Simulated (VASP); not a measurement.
A run of VASP 6.6.1:

The input INCAR:

```
ALGO = Fast
EDIFF = 1E-7
ENCUT = 520
GGA = PE
ISIF = 2
ISMEAR = 0
ISPIN = 2
LASPH = True
LCHARG = True
LELF = True
LMAXMIX = 4
LORBIT = 11
LREAL = False
LVHAR = True
LWAVE = False
MAGMOM = 0 1 0 0
NBANDS = 26
NELM = 150
PREC = Accurate
SIGMA = 0.02
```

KPOINTS

```
k-points
0
Gamma
  9 9 9
```

File POSCAR:

```
NaNiO2
1.0
    1.4964790472      0.8639925807      5.2254781738
   -1.4964790472      0.8639925807      5.2254781738
    0.0000000000     -1.7279851615      5.2254781738
Na Ni O
1 1 2
Direct
    0.5000000000      0.5000000000      0.5000000000
    0.0000000000      0.0000000000      0.0000000000
    0.2701533296      0.2701533296      0.2701533296
    0.7298466704      0.7298466704      0.7298466704
```

Potentials or basis: VASP PAW PBE potentials, release 64 (Na_pv, Ni, O).

The run is started by

```console
$ cat potpaw_PBE.64/Na_pv/POTCAR potpaw_PBE.64/Ni/POTCAR potpaw_PBE.64/O/POTCAR > POTCAR
$ mpirun -np 1 vasp_std > vasp.out
```

Hardware: 1 thread of Intel(R) Xeon(R) Platinum 8259CL CPU @ 2.50GHz (Skylake/Cascade Lake), on a shared host.

Q: How long does it take, and how much memory?

A: Run time: 11 min on 1 thread of Intel(R) Xeon(R) Platinum 8259CL CPU @ 2.50GHz (Skylake/Cascade Lake), on a shared host, peak memory 0.4 GiB. Counts: scf iterations 18, k points 85.
